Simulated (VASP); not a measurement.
# TiSi16 (a cell with a defect) in VASP: further runs

The runs below take TiSi16 (a cell with a defect) through single point, with PBE.

Everything below comes from runs of VASP 6.6.1. Logs are shortened: lines on timing, memory, paths and dates and some standing lists are left out, and cuts for length are marked.

### Step 1. The cell of the first run

The cell holds a defect, 17 atoms: a = 7.679 Å, b = 7.679 Å, c = 7.679 Å, α = 60.00°, β = 60.00°, γ = 60.00°.

### Step 2. Single point, PBE

File INCAR:

```
SYSTEM = TiSi16
PREC     = Accurate       ! precision mode
ENCUT    = 520            ! plane-wave cutoff, eV
EDIFF    = 1E-6           ! SCF threshold, eV
ISMEAR   = 0              ! smearing method
SIGMA    = 0.02           ! smearing width, eV
LREAL    = Auto         
LASPH    = .True.         ! aspherical terms in the spheres
NELM     = 80             ! most SCF steps
ALGO     = Normal         ! electronic algorithm
ISIF     = 2              ! what is computed and relaxed
LWAVE    = .False.        ! write WAVECAR
LCHARG   = .True.         ! write CHGCAR
GGA      = PE             ! functional
LELF     = .True.         ! ELF
LVHAR    = .True.       
NBANDS   = 52             ! bands
```

File KPOINTS:

```
regular mesh
0
Gamma
  2 2 2
  0 0 0
```

File POSCAR:

```
TiSi16
1.0
    0.0000000000      5.4300000000      5.4300000000
    5.4300000000      0.0000000000      5.4300000000
    5.4300000000      5.4300000000      0.0000000000
Si Ti
16 1
Direct
    0.0132075506     -0.0389476980      0.0129270718
    0.1167837937      0.1148018416      0.1152313076
   -0.0216541436      0.0039237569      0.5092034991
    0.1163569982      0.1158693370      0.6534652855
   -0.0000612339      0.4900050645     -0.0012610497
    0.1373668508      0.5897690608      0.1361992634
   -0.0004858195      0.4908823204      0.5107854512
    0.1180313076      0.6319117864      0.6250116022
    0.5097527624      0.0039209024     -0.0224949355
    0.6538494475      0.1159391344      0.1153157459
    0.5095471455      0.0047423573      0.5092073665
    0.6130593002      0.1637917127      0.6121410681
    0.5118136280      0.4908961326     -0.0016104972
    0.6261998158      0.6318182320      0.1168405157
    0.4889530387      0.5353007366      0.4877918969
    0.6257631676      0.6326383057      0.6246635359
    0.2763200737      0.1723701657      0.2758736648
```

Potentials or basis: VASP PAW PBE potentials, release 64 (Si, Ti_sv).

Run with:

```bash
$ cat potpaw_PBE.64/Si/POTCAR potpaw_PBE.64/Ti_sv/POTCAR > POTCAR
$ mpirun -np 1 vasp_std > vasp.out
```

OUTCAR:

```text
SYSTEM = TiSi16
   PREC = Accurate
   ENCUT = 520
   EDIFF = 1E-6
   ISMEAR = 0
   LREAL = Auto
   LASPH = .True.
   NELM = 80
   ISIF = 2
   GGA = PE

 ion  position               nearest neighbor table
   1  0.013  0.961  0.013-  10 2.27   4 2.27   2 2.27   6 2.33
   2  0.117  0.115  0.115-   1 2.27   5 2.36  17 2.41   9 2.47   3 2.47
   3  0.978  0.004  0.509-  12 2.30   8 2.33   2 2.47   4 2.48  17 2.58
   4  0.116  0.116  0.653-   1 2.27   7 2.35  17 2.41  11 2.47   3 2.48
   5  1.000  0.490  0.999-   8 2.35  14 2.35   6 2.36   2 2.36  17 3.02
   6  0.137  0.590  0.136-   1 2.33  13 2.35   7 2.36   5 2.36  17 2.62
   7  1.000  0.491  0.511-   8 2.35  16 2.35   4 2.35   6 2.36  17 3.02
   8  0.118  0.632  0.625-  15 2.33   3 2.33   7 2.35   5 2.35
   9  0.510  0.004  0.978-  12 2.30  14 2.34   2 2.47  10 2.47  17 2.58
  10  0.654  0.116  0.115-   1 2.27  13 2.35  17 2.41   9 2.47  11 2.47
  11  0.510  0.005  0.509-  12 2.30  16 2.34   4 2.47  10 2.47  17 2.58
  12  0.613  0.164  0.612-   3 2.30   9 2.30  11 2.30  15 2.33
  13  0.512  0.491  0.998-  14 2.35  16 2.35  10 2.35   6 2.35  17 3.03
  14  0.626  0.632  0.117-  15 2.33   9 2.34  13 2.35   5 2.35
  15  0.489  0.535  0.488-  12 2.33   8 2.33  14 2.33  16 2.33
  16  0.626  0.633  0.625-  15 2.33  11 2.34  13 2.35   7 2.35
  17  0.276  0.172  0.276-   2 2.41  10 2.41   4 2.41   3 2.58  11 2.58   9 2.58   6 2.62   5 3.02
                             7 3.02  13 3.03

  LATTYP: Found a face centered cubic cell.
 ALAT       =    10.8600000000

  Lattice vectors:

 A1 = (   0.0000000000,   5.4300000000,   5.4300000000)
 A2 = (   5.4300000000,   0.0000000000,   5.4300000000)
 A3 = (   5.4300000000,   5.4300000000,   0.0000000000)

Analysis of symmetry for initial positions (statically):
=====================================================================
 Subroutine PRICEL returns:
 Original cell was already a primitive cell.

 Routine SETGRP: Setting up the symmetry group for a
 face centered cubic supercell.

 Subroutine GETGRP returns: Found  1 space group operations
 (whereof  1 operations were pure point group operations)
 out of a pool of 48 trial point group operations.

The static configuration has the point symmetry C_1 .

Analysis of symmetry for dynamics (positions and initial velocities):
=====================================================================
 Subroutine PRICEL returns:
 Original cell was already a primitive cell.

 Routine SETGRP: Setting up the symmetry group for a
 face centered cubic supercell.

 Subroutine GETGRP returns: Found  1 space group operations
 (whereof  1 operations were pure point group operations)
 out of a pool of 48 trial point group operations.

The dynamic configuration has the point symmetry C_1 .

 Subroutine INISYM returns: Found  1 space group operations
 (whereof  1 operations are pure point group operations),
 and found     1 'primitive' translations

----------------------------------------------------------------------------------------

                                     Primitive cell

  volume of cell :     320.2060

  direct lattice vectors                    reciprocal lattice vectors
     0.000000000  5.430000000  5.430000000    -0.092081031  0.092081031  0.092081031
     5.430000000  0.000000000  5.430000000     0.092081031 -0.092081031  0.092081031
     5.430000000  5.430000000  0.000000000     0.092081031  0.092081031 -0.092081031

  length of vectors
     7.679179644  7.679179644  7.679179644     0.159489025  0.159489025  0.159489025

  position of ions in fractional coordinates (direct lattice)
     0.013207551  0.961052302  0.012927072
     0.116783794  0.114801842  0.115231308
     0.978345856  0.003923757  0.509203499
     0.116356998  0.115869337  0.653465285
     0.999938766  0.490005064  0.998738950
     0.137366851  0.589769061  0.136199263
[... 9 lines left out ...]
     0.625763168  0.632638306  0.624663536
     0.276320074  0.172370166  0.275873665

  ion indices of the primitive-cell ions
   primitive index   ion index
                 1           1
                 2           2
                 3           3
                 4           4
                 5           5
                 6           6
[... 9 lines left out ...]
                16          16
                17          17

----------------------------------------------------------------------------------------

 KPOINTS: regular mesh

Automatic generation of k-mesh.
 Grid dimensions read from file:
 generate k-points for:    2    2    2

 Generating k-lattice:

  Cartesian coordinates                     Fractional coordinates (reciprocal lattice)
    -0.046040516  0.046040516  0.046040516     0.500000000  0.000000000  0.000000000
     0.046040516 -0.046040516  0.046040516     0.000000000  0.500000000  0.000000000
     0.046040516  0.046040516 -0.046040516     0.000000000  0.000000000  0.500000000

  Length of vectors
     0.079744512  0.079744512  0.079744512

  Shift w.r.t. Gamma in fractional coordinates (k-lattice)
     0.000000000  0.000000000  0.000000000

 Subroutine IBZKPT returns following result:
 ===========================================

 Found      8 irreducible k-points:

 Following reciprocal coordinates:
            Coordinates               Weight
  0.000000  0.000000  0.000000      1.000000
  0.500000  0.000000  0.000000      1.000000
  0.000000  0.500000  0.000000      1.000000
  0.000000  0.000000  0.500000      1.000000
  0.500000  0.500000  0.500000      1.000000
  0.500000  0.500000  0.000000      1.000000
  0.000000  0.500000  0.500000      1.000000
  0.500000  0.000000  0.500000      1.000000
   k-points           NKPTS =      8   k-points in BZ     NKDIM =      8   number of bands    NBANDS=     52
   number of dos      NEDOS =    301   number of ions     NIONS =     17
   total plane-waves  NPLWV = 216000
   dimension x,y,z NGX =    60 NGY =   60 NGZ =   60
   dimension x,y,z NGXF=   120 NGYF=  120 NGZF=  120
   ions per type =              16   1
   NGX,Y,Z   is equivalent  to a cutoff of  12.99, 12.99, 12.99 a.u.
   NGXF,Y,Z  is equivalent  to a cutoff of  25.98, 25.98, 25.98 a.u.
 SYSTEM =  TiSi16
   PREC   = accura    normal or accurate (medium, high low for compatibility)
   ISTART =      0    job   : 0-new  1-cont  2-samecut
   ICHARG =      2    charge: 1-file 2-atom 10-const
   ISPIN  =      1    spin polarized calculation?
   LNONCOLLINEAR =      F non collinear calculations
   LSORBIT =      F    spin-orbit coupling
   LASPH  =      T    aspherical Exc in radial PAW
   ENCUT  =  520.0 eV  38.22 Ry    6.18 a.u.  14.28 14.28 14.28*2*pi/ulx,y,z
   NELM   =     80;   NELMIN=  2; NELMDL= -5     # of ELM steps
   EDIFF  = 0.1E-05   stopping-criterion for ELM
   LREAL  =      T    real-space projection
   EDIFFG = 0.1E-04   stopping-criterion for IOM
   NSW    =      0    number of steps for IOM
   IBRION =     -1    ionic relax: 0-MD 1-quasi-New 2-CG
   NFREE  =      0    steps in history (QN), initial steepest desc. (CG)
   ISIF   =      2    stress and relaxation
   ISYM   =      2    0-nonsym 1-usesym 2-fastsym
   POTIM  = 0.5000    time-step for ionic-motion
   TEBEG  =    0.0;   TEEND  =   0.0 temperature during run
   PSTRESS=    0.0 pullay stress
   NELECT =      76.0000    total number of electrons
   NUPDOWN=      -1.0000    fix difference up-down
   EMIN   =  10.00;   EMAX   =-10.00  energy-range for DOS
   EFERMI =   0.00;   METHOD = LEGACY
   ISMEAR =     0;   SIGMA  =   0.02  broadening in eV -4-tet -1-fermi 0-gaus
   EFERMI_NEDOS =   21; number of points for ismear=-14 and -15
   IALGO  =     38    algorithm
   IMIX   =      4    mixing-type and parameters
     AMIX     =   0.40;   BMIX     =  1.00
     AMIX_MAG =   1.60;   BMIX_MAG =  1.00
  volume/ion in A,a.u.               =      18.84       127.11
  Fermi-wavevector in a.u.,A,eV,Ry     =   1.013607  1.915439 13.978610  1.027399
  Thomas-Fermi vector in A             =   2.146786
   LORBIT       =      0    0 simple, 1 ext, 2 COOP (PROOUT), +10 PAW based schemes
   GGA     = PE    functional components
   LHFCALC =     F    Hartree Fock is set to
   AEXX    =    0.0000 exact exchange contribution
   IVDW    =     0    specifies the selected vdW correction
   LEPSILON=     F    determine dielectric tensor
   LRPA    =     F    only Hartree local field effects (RPA)
 non-spin polarized calculation
 Gauss-broadening in eV      SIGMA  =   0.02
  energy-cutoff  :      520.00
  volume of cell :      320.21
 maximum number of plane-waves:      8646
 NGX is ok and might be reduce to    60

 number of electron      75.9999999 magnetization

 Free energy of the ion-electron system (eV)
  ---------------------------------------------------
  ext. energy  EPLUGINS =         0.00000000
  ---------------------------------------------------
  free energy    TOTEN  =       -91.50259778 eV

  energy without entropy =      -91.49678284  energy(sigma->0) =      -91.49969031

 E-fermi :   6.8869     XC(G=0):  -9.7599

 val. band max:        6.8850092956   @ k =   0.5000   0.0000   0.0000
 cond. band min:       6.9062769726   @ k =   0.0000   0.5000   0.5000
 fundamental gap:      0.0212676770
 Fermi energy:         6.8868824250

 k-point     1 :       0.0000    0.0000    0.0000
  band No.  band energies     occupation
      1     -49.9484      2.00000
      2     -26.3549      2.00000
      3     -26.2962      2.00000
      4     -26.2947      2.00000
      5      -5.7001      2.00000
      6      -3.5067      2.00000
[... 42 lines left out ...]
     49       8.2918      0.00000
     50       8.6348      0.00000

 k-point     2 :       0.5000    0.0000    0.0000
  band No.  band energies     occupation
      1     -49.9484      2.00000
      2     -26.3549      2.00000
      3     -26.2962      2.00000
      4     -26.2947      2.00000
      5      -4.9810      2.00000
      6      -4.7888      2.00000
[... 310 lines left out ...]
 k-point     8 :       0.5000    0.0000    0.5000
  band No.  band energies     occupation
      1     -49.9484      2.00000
      2     -26.3549      2.00000
      3     -26.2962      2.00000
      4     -26.2947      2.00000
      5      -4.6610      2.00000
      6      -4.5808      2.00000
[... 42 lines left out ...]
     49       9.8956      0.00000
     50      10.5058      0.00000
 [bands above 50 left out]

------------------------ aborting loop because EDIFF is reached ----------------------------------------

  FORCE on cell =-STRESS in cart. coord.  units (eV):
  Direction    XX          YY          ZZ          XY          YZ          ZX
  --------------------------------------------------------------------------------------
  -------------------------------------------------------------------------------------
  Total        8.6712761      8.6661843      8.7142495      0.6661644      0.7311479     -0.7517101
  in kB       43.3874484     43.3619713     43.6024696      3.3332086      3.6583589     -3.7612438
  external PRESSURE =      43.4506298 kB  Pullay stress =       0.0000000 kB

 VOLUME and BASIS-vectors are now :
 -----------------------------------------------------------------------------
  energy-cutoff  :      520.00
  volume of cell :      320.21
      direct lattice vectors                 reciprocal lattice vectors
     0.000000000  5.430000000  5.430000000    -0.092081031  0.092081031  0.092081031
     5.430000000  0.000000000  5.430000000     0.092081031 -0.092081031  0.092081031
     5.430000000  5.430000000  0.000000000     0.092081031  0.092081031 -0.092081031

 POSITION                                       TOTAL-FORCE (eV/Angst)
 -----------------------------------------------------------------------------------
      5.28871      0.14191      5.29023        -0.132302      0.132927     -0.129688
      1.24908      1.25984      1.25751        -0.127346      0.235469     -0.146420
      2.78628      8.07739      5.33372        -0.097833      0.097382      0.089417
      4.17749      4.18014      1.26099        -0.238457      0.126637     -0.146411
      8.08388     10.85282      8.09040        -0.104667     -0.021122     -0.103946
      3.94201      1.48546      3.94835         0.052629     -0.048972      0.052559
[... 9 lines left out ...]
      6.82715      6.78982      6.83312        -0.085226      0.054120     -0.086288
      2.43396      2.99841      2.43639         1.242522     -1.242664      1.243012
 -----------------------------------------------------------------------------------
    total drift:                                0.010669     -0.001966      0.007883

  FREE ENERGIE OF THE ION-ELECTRON SYSTEM (eV)
  ---------------------------------------------------
  free  energy   TOTEN  =       -91.5025977776 eV

  energy  without entropy=      -91.4967828392  energy(sigma->0) =      -91.49969031
```

Run time: 3.1 min. Hardware: 1 thread of Intel Xeon 6975P-C (Granite Rapids), shared host; peak memory 0.5 GiB.

Results:

```
Free energy            : -91.5026 eV
Pressure               : 4.3 GPa
Largest force          : 2.152 eV/Å
Band gap on the k mesh : zero (bands 38 and 39 overlap by 0.29 eV)
```

Forces in eV/Å, atoms in the order of the input:
```
Si  -0.132  0.133 -0.130
Si  -0.127  0.235 -0.146
Si  -0.098  0.097  0.089
Si  -0.238  0.127 -0.146
Si  -0.105 -0.021 -0.104
Si   0.053 -0.049  0.053
Si   0.022  0.104 -0.102
Si  -0.087  0.085 -0.048
Si   0.076  0.102 -0.090
Si  -0.137  0.136 -0.242
Si  -0.106 -0.075 -0.095
Si  -0.051  0.050 -0.053
Si  -0.099  0.100  0.022
Si  -0.048  0.084 -0.086
Si  -0.079  0.081 -0.078
Si  -0.085  0.054 -0.086
Ti   1.243 -1.243  1.243
```

Levels at points of the mesh, in eV from the Fermi level:
```csv
k point,band 36,band 37,band 38,band 39,band 40,band 41
"(0.00, 0.00, 0.00)",-0.73,-0.60,-0.28,-0.27,-0.04,-0.04
"(0.50, 0.00, 0.00)",-1.33,-0.20,0.00,0.12,0.46,0.64
"(0.00, 0.50, 0.00)",-1.34,-0.24,-0.15,-0.14,0.68,0.68
"(0.00, 0.00, 0.50)",-1.33,-0.20,0.00,0.12,0.46,0.63
"(0.50, 0.50, 0.50)",-1.33,-0.20,0.00,0.12,0.46,0.63
"(0.50, 0.50, 0.00)",-1.81,-0.38,0.02,0.36,0.84,0.98
"(0.00, 0.50, 0.50)",-1.81,-0.37,0.02,0.36,0.83,0.97
"(0.50, 0.00, 0.50)",-1.81,-0.37,0.02,0.36,0.83,0.97
```

Caveat: the k points lie up to 0.50 Å⁻¹ apart.

### Step 3. Single point, PBE

File INCAR:

```
SYSTEM = TiSi16
PREC = Accurate ; ENCUT = 520
EDIFF = 1E-6 ; ISMEAR = 0
SIGMA = 0.02 ; LREAL = Auto
LASPH = .True. ; NELM = 60
ALGO = Normal ; ISIF = 2
LWAVE = .False. ; LCHARG = .False.
GGA = PE ; NBANDS = 52
```

File KPOINTS:

```
Automatic mesh
0
Gamma
  2 2 2
  0 0 0
```

File POSCAR:

```
TiSi16
1.0
    0.0000000000      5.4300000000      5.4300000000
    5.4300000000      0.0000000000      5.4300000000
    5.4300000000      5.4300000000      0.0000000000
Si Ti
16 1
Direct
    0.0121783610     -0.0360720994      0.0116177716
    0.1174371087      0.1205921731      0.1161687845
   -0.0261810313      0.0098771639      0.5081896869
    0.1172567219      0.1215425414      0.6453563536
    0.0005708103      0.4930676796     -0.0006814917
    0.1361296501      0.5928436464      0.1349480663
    0.0002535912      0.4938953959      0.5058119705
    0.1144607735      0.6334338858      0.6256883978
    0.5088342541      0.0098640884     -0.0271156538
    0.6459930018      0.1215515654      0.1162605893
    0.5084486188      0.0112515654      0.5079616943
    0.6137282689      0.1617651013      0.6126932781
    0.5069616943      0.4938596685     -0.0009491713
    0.6269247698      0.6334625230      0.1131037753
    0.4903241252      0.5306478821      0.4890834254
    0.6265640884      0.6345366483      0.6253898711
    0.3535297422     -0.0583304788      0.3526122468
```

Potentials or basis: VASP PAW PBE potentials, release 64 (Si, Ti_sv).

Run with:

```bash
$ cat potpaw_PBE.64/Si/POTCAR potpaw_PBE.64/Ti_sv/POTCAR > POTCAR
$ mpirun -np 1 vasp_std > vasp.out
```

It took 2.8 min on 1 thread of Intel Xeon 6975P-C (Granite Rapids), shared host; peak memory 0.5 GiB.

Results (log left out):

* Free energy: -91.6706 eV
* Pressure: 4.2 GPa
* Largest force: 2.188 eV/Å
* Band gap on the k mesh: zero (bands 38 and 39 overlap by 0.29 eV)

Forces in eV/Å, atoms in the order of the input:
```
Si   0.054 -0.050  0.057
Si   0.117  0.032  0.102
Si   0.103 -0.100  0.265
Si  -0.047 -0.121  0.101
Si   0.079 -0.059  0.079
Si   0.061 -0.062  0.059
Si   0.058 -0.076  0.076
Si   0.114 -0.113 -0.004
Si   0.255 -0.103  0.117
Si   0.107 -0.114 -0.049
Si   0.109 -0.248  0.119
Si   0.110 -0.116  0.106
Si   0.078 -0.078  0.059
Si   0.001 -0.109  0.113
Si  -0.051  0.049 -0.048
Si   0.114  0.009  0.115
Ti  -1.263  1.260 -1.266
```

Stress tensor (GPa, compression positive):
```
 4.16  0.31 -0.37
 0.31  4.23  0.34
-0.37  0.34  4.19
```

Levels at points of the mesh, in eV from the Fermi level:
| k point | band 33 | band 34 | band 35 | band 36 | band 37 | band 38 | band 39 | band 40 | band 41 | band 42 |
| --- | --- | --- | --- | --- | --- | --- | --- | --- | --- | --- |
| (0.00, 0.00, 0.00) | -1.54 | -1.09 | -1.09 | -0.77 | -0.59 | -0.30 | -0.28 | -0.04 | -0.04 | 0.18 |
| (0.50, 0.00, 0.00) | -1.85 | -1.77 | -1.34 | -1.34 | -0.18 | 0.01 | 0.14 | 0.39 | 0.61 | 0.78 |
| (0.00, 0.50, 0.00) | -2.06 | -2.05 | -1.34 | -1.34 | -0.27 | -0.13 | -0.12 | 0.65 | 0.65 | 0.91 |
| (0.00, 0.00, 0.50) | -1.85 | -1.77 | -1.35 | -1.34 | -0.18 | 0.00 | 0.14 | 0.39 | 0.61 | 0.77 |
| (0.50, 0.50, 0.50) | -1.85 | -1.77 | -1.35 | -1.35 | -0.18 | 0.00 | 0.14 | 0.39 | 0.61 | 0.77 |
| (0.50, 0.50, 0.00) | -2.34 | -2.03 | -1.94 | -1.81 | -0.44 | 0.01 | 0.39 | 0.80 | 1.09 | 1.11 |
| (0.00, 0.50, 0.50) | -2.34 | -2.02 | -1.94 | -1.81 | -0.44 | 0.01 | 0.39 | 0.80 | 1.09 | 1.11 |
| (0.50, 0.00, 0.50) | -2.34 | -2.02 | -1.94 | -1.82 | -0.44 | 0.01 | 0.39 | 0.80 | 1.09 | 1.10 |

Caveat: the k points lie up to 0.50 Å⁻¹ apart.

The gap in the log of VASP goes by the Fermi energy; the results here count the filled bands.